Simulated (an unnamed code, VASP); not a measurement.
## Two plane-wave programs on Al2Cu

```
CELL_PARAMETERS angstrom
-3.04745 3.04745 2.41986
3.04745 -3.04745 2.41986
3.04745 3.04745 -2.41986
ATOMIC_POSITIONS crystal
Al 0.65923 0.15923 0.81846
Al 0.15923 0.34077 0.50000
Al 0.34077 0.84077 0.18154
Al 0.84077 0.65923 0.50000
Cu 0.25000 0.25000 0.00000
Cu 0.75000 0.75000 0.00000
```

Alike in both runs: functional r2SCAN; k mesh 9 × 9 × 9; occupations fermi-dirac, width 0.1 eV; no spin polarisation.

The unnamed code relaxed the structure, and its values are those at the end. VASP's run is a single point on that final structure, the one shown.

```csv
,VASP,unnamed code
version,VASP 6.6.1,unnamed code
potentials or method,"VASP PAW PBE potentials, release 64 (Al, Cu)",PAW plane waves
plane-wave cutoff (eV),520,500
valence electrons in the cell,34,50
```

|  | VASP | unnamed code | unnamed code less VASP |
| --- | --- | --- | --- |
| pressure (GPa) | -4.2 | -4.1 | +0.11 |

VASP's potentials were made for PBE, not for r2SCAN. The functional is the same, so the differences come from potentials, cutoffs and numerics. VASP's potentials hold 34 valence electrons a cell and the unnamed code's 50, so a difference there can come from the potentials and not from the codes. The unnamed code's warnings: stress scf threshold loose.

Time and hardware:

- unnamed code: 35 s of wall time on 2 threads of an Intel Xeon Platinum 8488C (Sapphire Rapids), started by `dft run input.yaml --threads 2 --pin off --max-ram 5632MiB --backend cpu --events-out ev --progress --plain --runs-dir out`.

Each time is that of a single run on a host shared with other jobs, which can slow it. The unnamed code's time covers its whole relaxation, of 2 steps. The unnamed code was a development build. These times show the scale of the cost.
